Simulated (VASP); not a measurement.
# Cu2BO3 (P-3m1) in VASP: single point with PBE

Aim: the single point of Cu2BO3 with PBE.

All numbers are computed with VASP 6.6.1; they aren't measurements. Logs are shortened: lines on timing, memory, paths and dates and some standing lists are left out, and cuts for length are marked.

**1. The cell of the first run**

The structure is trigonal, space group P-3m1 (No. 164). The conventional cell has a = 2.610 Å, b = 2.610 Å, c = 8.364 Å, α = 90.00°, β = 90.00°, γ = 120.00°. Cu (site symmetry 3m) has 6 O at 2.07 to 2.41 Å and 6 Cu at 2.61 Å within 2.7 Å. B (site symmetry -3m) has 6 O at 1.74 Å within 2.3 Å. Within 2.5 Å of O (site symmetry 3m) lie 3 B at 1.74 Å and 3 O at 2.31 Å and 3 Cu at 2.41 Å. O (site symmetry -3m) has 6 Cu at 2.07 Å and 6 O at 2.61 Å within 2.7 Å.

**2. Single point, PBE**

INCAR

```
PREC     = Accurate       # precision mode
ENCUT    = 600            # plane-wave cutoff, eV
EDIFF    = 1E-6           # SCF threshold, eV
ISMEAR   = 0              # smearing method
SIGMA    = 0.1            # smearing width, eV
LREAL    = False          # projectors in reciprocal space
LASPH    = True           # aspherical terms in the spheres
NELM     = 120            # most SCF steps
ALGO     = Normal         # electronic algorithm
ISIF     = 2              # what is computed and relaxed
LWAVE    = False          # write WAVECAR
LCHARG   = False          # write CHGCAR
GGA      = PE             # functional
NBANDS   = 30             # bands
GGA_COMPAT= False
```

KPOINTS

```
regular mesh
0
Gamma
  18 18 6
```

POSCAR

```
Cu2BO3
1.0
    2.6104987905      0.0000000000      0.0000000000
   -1.3052493953      2.2607582692      0.0000000000
    0.0000000000      0.0000000000      8.3642984097
Cu B O
2 1 3
Direct
    0.6666666667      0.3333333333      0.3304483731
    0.3333333333      0.6666666667      0.6695516269
    0.0000000000      0.0000000000      0.0000000000
    0.6666666667      0.3333333333      0.8949845826
    0.3333333333      0.6666666667      0.1050154174
    0.0000000000      0.0000000000      0.5000000000
```

Potentials or basis: VASP PAW PBE potentials, release 64 (Cu, B, O).

On the command line:

```
$ cat potpaw_PBE.64/Cu/POTCAR potpaw_PBE.64/B/POTCAR potpaw_PBE.64/O/POTCAR > POTCAR
$ mpirun -np 1 vasp_std > vasp.out
```

OUTCAR:

```text
PREC = Accurate
   ENCUT = 600
   EDIFF = 1E-6
   ISMEAR = 0
   LREAL = False
   LASPH = True
   NELM = 120
   ISIF = 2
   GGA = PE

 ion  position               nearest neighbor table
   1  0.667  0.333  0.330-   6 2.07   6 2.07   6 2.07
   2  0.333  0.667  0.670-   6 2.07   6 2.07   6 2.07
   3  0.000  0.000  0.000-   4 1.74   5 1.74   4 1.74   5 1.74   4 1.74   5 1.74
   4  0.667  0.333  0.895-   3 1.74   3 1.74   3 1.74
   5  0.333  0.667  0.105-   3 1.74   3 1.74   3 1.74
   6  0.000  0.000  0.500-   1 2.07   2 2.07   1 2.07   2 2.07   1 2.07   2 2.07

  LATTYP: Found a hexagonal cell.
 ALAT       =     2.6104987905
 C/A-ratio  =     3.2040997070

  Lattice vectors:

 A1 = (   2.6104987905,   0.0000000000,   0.0000000000)
 A2 = (  -1.3052493953,   2.2607582692,   0.0000000000)
 A3 = (   0.0000000000,   0.0000000000,   8.3642984097)

Analysis of symmetry for initial positions (statically):
=====================================================================
 Subroutine PRICEL returns:
 Original cell was already a primitive cell.

 Routine SETGRP: Setting up the symmetry group for a
 hexagonal supercell.

 Subroutine GETGRP returns: Found 12 space group operations
 (whereof 12 operations were pure point group operations)
 out of a pool of 24 trial point group operations.

The static configuration has the point symmetry D_3d.

Analysis of symmetry for dynamics (positions and initial velocities):
=====================================================================
 Subroutine PRICEL returns:
 Original cell was already a primitive cell.

 Routine SETGRP: Setting up the symmetry group for a
 hexagonal supercell.

 Subroutine GETGRP returns: Found 12 space group operations
 (whereof 12 operations were pure point group operations)
 out of a pool of 24 trial point group operations.

The dynamic configuration has the point symmetry D_3d.

 Subroutine INISYM returns: Found 12 space group operations
 (whereof 12 operations are pure point group operations),
 and found     1 'primitive' translations

----------------------------------------------------------------------------------------

                                     Primitive cell

  volume of cell :      49.3636

  direct lattice vectors                    reciprocal lattice vectors
     2.610498790  0.000000000  0.000000000     0.383068555  0.221164733  0.000000000
    -1.305249395  2.260758269  0.000000000     0.000000000  0.442329467  0.000000000
     0.000000000  0.000000000  8.364298410     0.000000000  0.000000000  0.119555754

  length of vectors
     2.610498790  2.610498791  8.364298410     0.442329467  0.442329467  0.119555754

  position of ions in fractional coordinates (direct lattice)
     0.666666667  0.333333333  0.330448373
     0.333333333  0.666666667  0.669551627
     0.000000000  0.000000000  0.000000000
     0.666666667  0.333333333  0.894984583
     0.333333333  0.666666667  0.105015417
     0.000000000  0.000000000  0.500000000

  ion indices of the primitive-cell ions
   primitive index   ion index
                 1           1
                 2           2
                 3           3
                 4           4
                 5           5
                 6           6

----------------------------------------------------------------------------------------

 KPOINTS: regular mesh

Automatic generation of k-mesh.
 Grid dimensions read from file:
 generate k-points for:   18   18    6

 Generating k-lattice:

  Cartesian coordinates                     Fractional coordinates (reciprocal lattice)
     0.021281586  0.012286930  0.000000000     0.055555556 -0.000000000  0.000000000
     0.000000000  0.024573859  0.000000000     0.000000000  0.055555556  0.000000000
     0.000000000  0.000000000  0.019925959     0.000000000  0.000000000  0.166666667

  Length of vectors
     0.024573859  0.024573859  0.019925959

  Shift w.r.t. Gamma in fractional coordinates (k-lattice)
     0.000000000  0.000000000  0.000000000

 Subroutine IBZKPT returns following result:
 ===========================================

 Found    202 irreducible k-points:

 Following reciprocal coordinates:
            Coordinates               Weight
  0.000000  0.000000  0.000000      1.000000
  0.055556  0.000000  0.000000      6.000000
  0.111111  0.000000  0.000000      6.000000
  0.166667  0.000000  0.000000      6.000000
  0.222222  0.000000  0.000000      6.000000
  0.277778  0.000000  0.000000      6.000000
[... 16 lines left out ...]
  0.333333  0.111111  0.000000     12.000000
  0.388889  0.111111  0.000000     12.000000
 [... further k-points ...]
   k-points           NKPTS =    202   k-points in BZ     NKDIM =    202   number of bands    NBANDS=     30
   number of dos      NEDOS =    301   number of ions     NIONS =      6
   total plane-waves  NPLWV =  40320
   dimension x,y,z NGX =    24 NGY =   24 NGZ =   70
   dimension x,y,z NGXF=    48 NGYF=   48 NGZF=  140
   ions per type =               2   1   3
   NGX,Y,Z   is equivalent  to a cutoff of  15.28, 15.28, 13.91 a.u.
   NGXF,Y,Z  is equivalent  to a cutoff of  30.57, 30.57, 27.83 a.u.
 SYSTEM =  unknown system
   PREC   = accura    normal or accurate (medium, high low for compatibility)
   ISTART =      0    job   : 0-new  1-cont  2-samecut
   ICHARG =      2    charge: 1-file 2-atom 10-const
   ISPIN  =      1    spin polarized calculation?
   LNONCOLLINEAR =      F non collinear calculations
   LSORBIT =      F    spin-orbit coupling
   LASPH  =      T    aspherical Exc in radial PAW
   ENCUT  =  600.0 eV  44.10 Ry    6.64 a.u.   5.21  5.21 16.71*2*pi/ulx,y,z
   NELM   =    120;   NELMIN=  2; NELMDL= -5     # of ELM steps
   EDIFF  = 0.1E-05   stopping-criterion for ELM
   LREAL  =      F    real-space projection
   EDIFFG = 0.1E-04   stopping-criterion for IOM
   NSW    =      0    number of steps for IOM
   IBRION =     -1    ionic relax: 0-MD 1-quasi-New 2-CG
   NFREE  =      0    steps in history (QN), initial steepest desc. (CG)
   ISIF   =      2    stress and relaxation
   ISYM   =      2    0-nonsym 1-usesym 2-fastsym
   POTIM  = 0.5000    time-step for ionic-motion
   TEBEG  =    0.0;   TEEND  =   0.0 temperature during run
   PSTRESS=    0.0 pullay stress
   NELECT =      43.0000    total number of electrons
   NUPDOWN=      -1.0000    fix difference up-down
   EMIN   =  10.00;   EMAX   =-10.00  energy-range for DOS
   EFERMI =   0.00;   METHOD = LEGACY
   ISMEAR =     0;   SIGMA  =   0.10  broadening in eV -4-tet -1-fermi 0-gaus
   EFERMI_NEDOS =   21; number of points for ismear=-14 and -15
   IALGO  =     38    algorithm
   IMIX   =      4    mixing-type and parameters
     AMIX     =   0.40;   BMIX     =  1.00
     AMIX_MAG =   1.60;   BMIX_MAG =  1.00
  volume/ion in A,a.u.               =       8.23        55.52
  Fermi-wavevector in a.u.,A,eV,Ry     =   1.563491  2.954569 33.259480  2.444503
  Thomas-Fermi vector in A             =   2.666254
   LORBIT       =      0    0 simple, 1 ext, 2 COOP (PROOUT), +10 PAW based schemes
   GGA     = PE    functional components
   LHFCALC =     F    Hartree Fock is set to
   AEXX    =    0.0000 exact exchange contribution
   IVDW    =     0    specifies the selected vdW correction
   LEPSILON=     F    determine dielectric tensor
   LRPA    =     F    only Hartree local field effects (RPA)
 non-spin polarized calculation
 Gauss-broadening in eV      SIGMA  =   0.10
  energy-cutoff  :      600.00
  volume of cell :       49.36
 maximum number of plane-waves:      1665
 NGX is ok and might be reduce to    24

 number of electron      43.0000008 magnetization

 Free energy of the ion-electron system (eV)
  ---------------------------------------------------
  ext. energy  EPLUGINS =         0.00000000
  ---------------------------------------------------
  free energy    TOTEN  =       -32.18986025 eV

  energy without entropy =      -32.15427822  energy(sigma->0) =      -32.17206924

 E-fermi :   6.8618     XC(G=0): -12.6507

 val. band max:        6.8602368117   @ k =   0.3333   0.0556   0.3333
 cond. band min:       6.8622929890   @ k =   0.3889   0.2222   0.0000
 fundamental gap:      0.0020561773
 Fermi energy:         6.8617874988

 k-point     1 :       0.0000    0.0000    0.0000
  band No.  band energies     occupation
      1     -15.4558      2.00000
      2     -13.0642      2.00000
      3     -12.2692      2.00000
      4      -1.2024      2.00000
      5      -1.0744      2.00000
      6       3.2234      2.00000
[... 22 lines left out ...]
     29      16.8204      0.00000
     30      20.7158      0.00000

 k-point     2 :       0.0556    0.0000    0.0000
  band No.  band energies     occupation
      1     -15.4026      2.00000
      2     -13.0240      2.00000
      3     -12.2328      2.00000
      4      -1.1393      2.00000
      5      -1.0325      2.00000
      6       3.2462      2.00000
[... 22 lines left out ...]
     29      17.0078      0.00000
     30      20.6646      0.00000

 k-point     3 :       0.1111    0.0000    0.0000
  band No.  band energies     occupation
      1     -15.2447      2.00000
      2     -12.9060      2.00000
      3     -12.1274      2.00000
      4      -0.9588      2.00000
      5      -0.9129      2.00000
      6       2.5673      2.00000
[... 22 lines left out ...]
     29      17.4693      0.00000
     30      20.4998      0.00000

 k-point     4 :       0.1667    0.0000    0.0000
  band No.  band energies     occupation
      1     -14.9872      2.00000
      2     -12.7188      2.00000
      3     -11.9654      2.00000
      4      -0.7428      2.00000
      5      -0.6867      2.00000
      6       1.5272      2.00000
[... 616 lines left out ...]
     29      17.6280      0.00000
     30      18.2091      0.00000

 k-point    23 :       0.3333    0.1111    0.0000
  band No.  band energies     occupation
      1     -13.1515      2.00000
      2     -11.6265      2.00000
      3     -11.3406      2.00000
      4      -2.1582      2.00000
      5      -0.9598      2.00000
      6       0.0666      2.00000
[... 22 lines left out ...]
     29      17.2632      0.00000
     30      18.1977      0.00000

 k-point    24 :       0.3889    0.1111    0.0000
  band No.  band energies     occupation
      1     -12.7597      2.00000
      2     -11.4700      2.00000
      3     -11.3872      2.00000
      4      -2.5188      2.00000
      5      -1.2499      2.00000
      6      -0.1885      2.00000
[... 22 lines left out ...]
     29      17.1103      0.00000
     30      18.5168      0.00000

 [... further k-points ...]

------------------------ aborting loop because EDIFF is reached ----------------------------------------

  FORCE on cell =-STRESS in cart. coord.  units (eV):
  Direction    XX          YY          ZZ          XY          YZ          ZX
  --------------------------------------------------------------------------------------
  -------------------------------------------------------------------------------------
  Total        0.0417884      0.0417884     -0.0302170     -0.0000000      0.0000000     -0.0000000
  in kB        1.3563119      1.3563119     -0.9807432     -0.0000000      0.0000000     -0.0000000
  external PRESSURE =       0.5772935 kB  Pullay stress =       0.0000000 kB

 VOLUME and BASIS-vectors are now :
 -----------------------------------------------------------------------------
  energy-cutoff  :      600.00
  volume of cell :       49.36
      direct lattice vectors                 reciprocal lattice vectors
     2.610498790  0.000000000  0.000000000     0.383068555  0.221164733  0.000000000
    -1.305249395  2.260758269  0.000000000     0.000000000  0.442329467  0.000000000
     0.000000000  0.000000000  8.364298410     0.000000000  0.000000000  0.119555754

 POSITION                                       TOTAL-FORCE (eV/Angst)
 -----------------------------------------------------------------------------------
      1.30525      0.75359      2.76397         0.000000      0.000000     -0.046003
     -0.00000      1.50717      5.60033        -0.000000      0.000000      0.046003
      0.00000      0.00000      0.00000        -0.000000      0.000000      0.000000
      1.30525      0.75359      7.48592         0.000000      0.000000     -0.006818
     -0.00000      1.50717      0.87838         0.000000     -0.000000      0.006818
      0.00000      0.00000      4.18215        -0.000000      0.000000      0.000000
 -----------------------------------------------------------------------------------
    total drift:                                0.000000     -0.000000      0.000000

  FREE ENERGIE OF THE ION-ELECTRON SYSTEM (eV)
  ---------------------------------------------------
  free  energy   TOTEN  =       -32.1898602511 eV

  energy  without entropy=      -32.1542782229  energy(sigma->0) =      -32.17206924
```

Run time: 11 min. Hardware: 1 thread of Intel Xeon 8259CL, shared host; peak memory 0.43 GiB.

Results:

| Quantity | Value |
| --- | --- |
| Free energy | -32.1899 eV |
| Pressure | 0.1 GPa |
| Largest force | 0.046 eV/Å |
| Band gap on the k mesh | zero (an odd number of electrons rules out a gap without spin polarisation) |

Forces in eV/Å, atoms in the order of the input:
```
Cu   0.000  0.000 -0.046
Cu   0.000  0.000  0.046
B    0.000  0.000  0.000
O    0.000  0.000 -0.007
O    0.000  0.000  0.007
O    0.000  0.000  0.000
```

Stress tensor (GPa, compression positive):
```
 0.14  0.00  0.00
 0.00  0.14  0.00
 0.00  0.00 -0.10
```

Caveat: an odd number of electrons without spin polarisation forces a metal; a magnetic or distorted state may lie lower; semilocal functionals often make such compounds metallic where correlation or magnetic order opens a gap, which also shifts bond lengths. With open d or f shells a metallic result of PBE can be an artefact of self-interaction; +U or a hybrid may open a gap.
